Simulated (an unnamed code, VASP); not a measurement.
**NaTi in VASP and in the unnamed code**

INCAR

```
SYSTEM = NaTi
PREC = Accurate
ENCUT = 520
EDIFF = 1E-6
ISMEAR = 0
SIGMA = 0.1
LREAL = .FALSE.
LASPH = .TRUE.
NELM = 80
ALGO = Normal
ISIF = 2
LWAVE = .FALSE.
LCHARG = .TRUE.
GGA = PE
LELF = .TRUE.
LVHAR = .TRUE.
NBANDS = 16
```

File KPOINTS:

```
Automatic mesh
0
G
  6 6 6
  0 0 0
```

File POSCAR:

```
NaTi
1.0
    1.4578195840      0.8416725292      4.6434253415
   -1.4578195840      0.8416725292      4.6434253415
    0.0000000000     -1.6833450584      4.6434253415
Na Ti
1 1
Direct
    0.0000000000      0.0000000000      0.0000000000
    0.5000000000      0.5000000000      0.5000000000
```

Input for the unnamed code:

```yaml
crystal:
  lattice:
    - [1.457819584, 0.8416725292, 4.6434253415]
    - [-1.457819584, 0.8416725292, 4.6434253415]
    - [0.0, -1.6833450584, 4.6434253415]
  atoms:
    - { symbol: Na, position: [0.0, 0.0, 0.0] }
    - { symbol: Ti, position: [0.5, 0.5, 0.5] }
basis:
  ecutwfc: 420
kpoints:
  mp_grid: { grid: [6, 6, 6] }
hamiltonian:
  xc: pbe
scf:
  occupations: { method: gaussian, width: 0.1 }
  lower_state_search: "off"
output:
  forces: true
  stress: true
  eigenvalues: true
```

Alike in both runs: task single point; functional PBE; k mesh 6 × 6 × 6; occupations gaussian, width 0.1 eV; no spin polarisation.

|  | VASP | unnamed code |
| --- | --- | --- |
| version | VASP 6.6.1 | unnamed code |
| potentials or method | VASP PAW PBE potentials, release 64 (Na_pv, Ti_sv) | scalar-relativistic, plane waves, PAW |
| plane-wave cutoff (eV) | 520 | 420 |
| valence electrons in the cell | 19 | 21 |

|  | VASP | unnamed code | unnamed code less VASP |
| --- | --- | --- | --- |
| gap on the k mesh at the Fermi level (eV) | none | none | - |
| pressure (GPa) | 15.1 | 15.2 | +0.08 |
| traceless stress, the component that is largest in VASP (GPa) | 14.02 | 13.91 | -0.106 |

A gap of «none» marks a metal or a gap that the smearing closes. The functional is the same, so the differences come from potentials, cutoffs and numerics. VASP's potentials hold 19 valence electrons a cell and the unnamed code's 21, so a difference there can come from the potentials and not from the codes.

The k mesh is coarse, so the values compare programs but aren't converged.

Run times:

|  | VASP | unnamed code |
| --- | --- | --- |
| wall time | not given | 1.3 s |
| run on | 1 core | 1 thread |
| processor | Intel Xeon 6975P-C (Granite Rapids) | Intel Xeon Platinum 8259CL (Skylake/Cascade Lake) |
| launch command | `mpirun -np 1 vasp_std > vasp.out` | `dft run input.yaml --threads 1 --pin off --max-ram 2560MiB --backend cpu --events-out ev --progress --plain --runs-dir out` |

Each time is that of a single run on a host shared with other jobs, which can slow it. A run may also have computed things that aren't shown. The unnamed code was a development build. These times show the scale of the cost.
